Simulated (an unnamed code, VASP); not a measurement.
**Two plane-wave programs on Li2O**

```
CELL_PARAMETERS angstrom
1.63572 0.94438 2.67090
-1.63572 0.94438 2.67090
0.00000 -1.88876 2.67090
ATOMIC_POSITIONS crystal
Li 0.04167 0.04167 0.04167
Li 0.54165 0.54165 0.54165
O 0.29168 0.29168 0.29168
```

Change from the starting cell: ordered vacancies on the anion sites of zinc blende (R3m, No. 160).

Alike in both runs: functional PBE; k mesh 6 × 6 × 6; occupations gaussian, width 0.1 eV; no spin polarisation.

The unnamed code relaxed the structure, and its values are those at the end. VASP's run is a single point on that final structure, the one shown.

```csv
,VASP,unnamed code
version,VASP 6.6.1,unnamed code
potentials or method,"VASP PAW PBE potentials, release 64 (Li_sv, O), cutoff 750 eV","scalar-relativistic, plane waves, PAW"
valence electrons in the cell,12,12
```

```csv
,VASP,unnamed code,unnamed code less VASP
gap on the k mesh at the Fermi level (eV),4.97,4.98,+0.013
least direct gap on the mesh (eV),5.23,5.23,0.000
pressure (GPa),-0.4,0.0,+0.34
```

The functional is the same, so the differences come from potentials, cutoffs and numerics.

Cost of the runs:

|  | unnamed code | VASP |
| --- | --- | --- |
| wall time | 26 s | not given |
| run on | 1 thread | 1 core |
| processor | Arm Neoverse V2 | Intel Xeon 6975P-C (Granite Rapids) |
| launch command | `dft run input.yaml --threads 1 --pin off --max-ram 2048MiB --backend cpu --events-out ev --progress --plain --runs-dir out` | `mpirun -np 1 vasp_std > vasp.out` |

Each time is that of a single run on a shared host, so it is rough. The unnamed code's time covers its whole relaxation, of 17 steps. The unnamed code was a development build. These times show the scale of the cost.
